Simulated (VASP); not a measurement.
Runs of VASP 6.6.1 on Cu3Sb. Symmetry: Fm-3m, No. 225, cubic system. Conventional cell: a = 6.226 Å, b = 6.226 Å, c = 6.226 Å, α = 90.00°, β = 90.00°, γ = 90.00°. Within 3.6 Å of Cu (site symmetry m-3m) lie 8 Cu at 2.70 Å and 6 Sb at 3.11 Å. Within 3.6 Å of Cu (site symmetry -43m) lie 10 Cu at 2.70 to 3.11 Å and 4 Sb at 2.70 Å. Sb (site symmetry m-3m) has 14 Cu at 2.70 to 3.11 Å within 3.6 Å. 

| k mesh | gap on the mesh (eV) | pressure (GPa) |
| --- | --- | --- |
| 2 × 2 × 2 | none | (a) |
| 3 × 3 × 3 | none | -1.6 |
| 6 × 6 × 6 | none | -4.1 |
| 8 × 8 × 8 | none | -4.1 |

Alike in all rows: task single point; level PBEsol; potentials or basis VASP PAW PBE potentials, release 64 (Cu, Sb); no spin polarisation; cell as given; cutoff (eV) 600; smearing fermi-dirac 0.1 eV.

Q: Fill in the values left out.

A: (a) 7.4.

Caveats: some runs use coarse meshes; the PAW data sets were made with another functional, which shifts forces and pressure a little; spin-orbit coupling is left out, which moves the levels of the heavy elements; the cell stands under tension (at least some runs).

A k mesh can miss the band edges, and the runs leave out spin-orbit coupling on Sb.

A gap of «none» marks levels without a gap at the run's occupations.

Run times: 4 timed runs behind this (PBEsol single point; inputs of 4 atoms) needed 8.4 to 74 s of wall time each, on one MPI rank of Intel Xeon 8481C. Launch command: `mpirun -np 1 vasp_std > vasp.out`. The hosts were shared with other jobs.
